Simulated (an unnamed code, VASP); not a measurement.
## One calculation of Li2O, two programs

File INCAR:

```
SYSTEM = Li2O
ALGO = Normal
EDIFF = 1E-7
EDIFFG = -0.01
ENCUT = 750
GGA = PE
GGA_COMPAT = .FALSE.
IBRION = 2
ISIF = 3
ISMEAR = 0
LASPH = .TRUE.
LCHARG = .FALSE.
LREAL = .FALSE.
LWAVE = .FALSE.
NELM = 120
NELMIN = 4
NSW = 100
PREC = Accurate
SIGMA = 0.02
```

KPOINTS

```
k-points
0
G
  8 8 8
  0 0 0
```

POSCAR

```
Li2O
1.0
    0.0000000000      2.3131900688      2.3131900688
    2.3131900688      0.0000000000      2.3131900688
    2.3131900688      2.3131900688      0.0000000000
Li O
2 1
Direct
    0.7500000000      0.7500000000      0.7500000000
    0.2500000000      0.2500000000      0.2500000000
    0.5000000000      0.5000000000      0.5000000000
```

Input for the unnamed code:

```yaml
crystal:
  lattice:
    - [0.0, 2.3131900688, 2.3131900688]
    - [2.3131900688, 0.0, 2.3131900688]
    - [2.3131900688, 2.3131900688, 0.0]
  atoms:
    - { symbol: Li, position: [0.75, 0.75, 0.75] }
    - { symbol: Li, position: [0.25, 0.25, 0.25] }
    - { symbol: O, position: [0.5, 0.5, 0.5] }
basis:
  ecutwfc: 420
kpoints:
  mp_grid: { grid: [8, 8, 8] }
hamiltonian:
  xc: pbe
scf:
  occupations: { method: gaussian, width: 0.02 }
output:
  forces: true
  stress: true
  eigenvalues: true
relax:
  adjacent_minimum: "off"
  f_tol: 0.01
  max_steps: 80
  cell: { stress_tol: 0.05 }
```

Change from the starting cell: ordered vacancies on the anion sites of zinc blende (R3m, No. 160).

Alike in both runs: task relaxation of cell and atoms; functional PBE; k mesh 8 × 8 × 8; occupations gaussian, width 0.02 eV; no spin polarisation.

|  | VASP | unnamed code |
| --- | --- | --- |
| version | VASP 6.6.1 | unnamed code |
| potentials or method | VASP PAW PBE potentials, release 64 (Li_sv, O), cutoff 750 eV | scalar-relativistic, plane waves, PAW |
| valence electrons in the cell | 12 | 12 |

|  | VASP | unnamed code | unnamed code less VASP |
| --- | --- | --- | --- |
| gap on the k mesh at the Fermi level, each at its own relaxed structure (eV) | 4.98 | 4.98 | +0.008 |
| relaxed volume (Å³/atom) | 8.23 | 8.25 | +0.022 |
| relaxed cell length with the largest relative difference (Å) | 3.268 | 3.271 | +0.0028 |

Run times:

- unnamed code: 1.3 s of wall time on 1 thread of an Arm Neoverse V2, started by `dft run input.yaml --threads 1 --pin off --max-ram 2048MiB --backend cpu --events-out ev --progress --plain --runs-dir out`.

Each run was timed once on a host shared with other jobs, which can slow it. The unnamed code's time covers its whole relaxation, of 2 steps. The unnamed code was a development build.
